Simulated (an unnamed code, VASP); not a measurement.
# KF in VASP and in the unnamed code

Contents of INCAR:

```
  ALGO = Normal
  EDIFF = 1E-6
  ENCUT = 600
  GGA = PE
  GGA_COMPAT = False
  ISIF = 2
  ISMEAR = 1
  LASPH = True
  LCHARG = False
  LREAL = False
  LWAVE = False
  NBANDS = 15
  NELM = 120
  PREC = Accurate
  SIGMA = 0.2
```

Contents of KPOINTS:

```
k-points
0
Gamma
  6 6 6
```

File POSCAR:

```
KF
1.0
    3.1788707423      0.0000000000      0.0000000000
    0.0000000000      3.1788707423      0.0000000000
    0.0000000000      0.0000000000      3.1788707423
K F
1 1
Direct
    0.0000000000      0.0000000000      0.0000000000
    0.5000000000      0.5000000000      0.5000000000
```

Input for the unnamed code:

```yaml
crystal:
  lattice:
    - [3.1788707423, 0.0, 0.0]
    - [0.0, 3.1788707423, 0.0]
    - [0.0, 0.0, 3.1788707423]
  atoms:
    - { symbol: K, position: [0.0, 0.0, 0.0] }
    - { symbol: F, position: [0.5, 0.5, 0.5] }
kpoints:
  mp_grid: { grid: [6, 6, 6] }
hamiltonian:
  xc: pbe
scf:
  occupations: { method: cold, width: 0.2 }
  n_extra_bands: 4
output:
  forces: true
  stress: true
  eigenvalues: true
```

Alike in both runs: task single point; functional PBE; k mesh 6 × 6 × 6; no spin polarisation.

```csv
,VASP,unnamed code
version,VASP 6.6.1,unnamed code
potentials or method,"VASP PAW PBE potentials, release 64 (K_sv, F)",plane waves
plane-wave cutoff (eV),600,420
occupations,"methfessel-paxton of order 1, width 0.2 eV","cold, width 0.2 eV"
valence electrons in the cell,16,16
```

|  | VASP | unnamed code | unnamed code less VASP |
| --- | --- | --- | --- |
| gap on the k mesh at the Fermi level (eV) | 6.80 | 6.82 | +0.013 |
| pressure (GPa) | 2.9 | 2.9 | +0.02 |

Run times:

- unnamed code: 0.79 s of wall time on 4 threads (processor not recorded), started by `dft run input.yaml --threads 4 --pin off --max-ram 3686MiB --backend cpu --events-out ev --progress --plain --runs-dir out`.

Each run was timed once on a shared host, so it is rough. A time includes anything else that the run computed. The unnamed code was a development build.
